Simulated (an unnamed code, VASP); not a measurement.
# BaO in VASP and in the unnamed code

The input POSCAR:

```
BaO
1.0
    0.0000000000      2.7442232547      2.7442232547
    2.7442232547      0.0000000000      2.7442232547
    2.7442232547      2.7442232547      0.0000000000
Ba O
1 1
Direct
    0.0000000000      0.0000000000      0.0000000000
    0.5000000000      0.5000000000      0.5000000000
```

File INCAR.step1:

```
SYSTEM = BaO
PREC = Accurate ; ENCUT = 660
ISMEAR = 0 ; SIGMA = 0.01
LREAL = .FALSE. ; LASPH = .TRUE.
NELM = 200 ; LNONCOLLINEAR = .TRUE.
MAGMOM = 0 0 0 0 0 0 ; LSORBIT = .TRUE.
GGA_COMPAT = .FALSE. ; NBANDS = 28
GGA = PE ; ALGO = Normal
EDIFF = 1E-5 ; LWAVE = .TRUE.
LCHARG = .FALSE.
```

Contents of INCAR.step2:

```
SYSTEM = BaO
PREC = Accurate ; ENCUT = 660
EDIFF = 1E-6 ; ISMEAR = 0
SIGMA = 0.01 ; LREAL = .FALSE.
LASPH = .TRUE. ; NELM = 200
ALGO = Normal ; ISIF = 2
LWAVE = .FALSE. ; LCHARG = .FALSE.
LNONCOLLINEAR = .TRUE. ; MAGMOM = 0 0 0 0 0 0
LORBIT = 11 ; LSORBIT = .TRUE.
GGA_COMPAT = .FALSE. ; LORBMOM = .TRUE.
METAGGA = R2SCAN ; LMIXTAU = .TRUE.
NBANDS = 28 ; ISTART = 1
```

KPOINTS

```
Automatic mesh
0
G
  8 8 8
  0 0 0
```

Input for the unnamed code:

```yaml
crystal:
  lattice:
    - [0.0, 2.7442232547, 2.7442232547]
    - [2.7442232547, 0.0, 2.7442232547]
    - [2.7442232547, 2.7442232547, 0.0]
  atoms:
    - { symbol: Ba, position: [0.0, 0.0, 0.0] }
    - { symbol: O, position: [0.5, 0.5, 0.5] }
kpoints:
  mp_grid: { grid: [8, 8, 8] }
  band_path:
    path:
      - [0.0, 0.0, 0.0]
      - [0.5, 0.0, 0.5]
      - [0.625, 0.25, 0.625]
      - [0.375, 0.375, 0.75]
      - [0.5, 0.5, 0.5]
      - [0.5, 0.25, 0.75]
      - [0.0, 0.5, 0.5]
    npoints: 1
hamiltonian:
  xc: r2scan
scf:
  occupations: { method: fixed }
  n_extra_bands: 8
magnetization:
  noncollinear: true
  spin_orbit: true
output:
  forces: true
  stress: true
  eigenvalues: true
```

Change from the starting cell: hydrostatic strain -1.0%.

Alike in both runs: task single point; functional r2SCAN; k mesh 8 × 8 × 8; non-collinear spin, spin-orbit coupling.

```csv
,VASP,unnamed code
version,VASP 6.6.1,unnamed code
potentials or method,"VASP PAW PBE potentials, release 64 (Ba_sv, O)","plane waves, PAW"
plane-wave cutoff (eV),660,500
occupations,"gaussian, width 0.01 eV",fixed
valence electrons in the cell,16,16
```

VASP gave:

| Quantity | Value |
| --- | --- |
| pressure (GPa) | 4.2 |

Task: What did the unnamed code give for the same quantities?

Result: Pressure (GPa): 2.4.

VASP's potentials were made for PBE, not for r2SCAN.

Run times:

|  | VASP | unnamed code |
| --- | --- | --- |
| wall time | not given | 6.1 s |
| run on | 1 core | 2 threads |
| processor | virtual AMD Turin | AMD EPYC 7R13 (Zen 3) |
| GPUs | none | 1 NVIDIA H100 GPU |
| launch command | `mpirun -np 1 vasp_ncl > vasp.out` | not recorded |

Each time is that of a single run on a shared host, so it is rough. A run may also have computed things that aren't shown. The unnamed code was a development build.
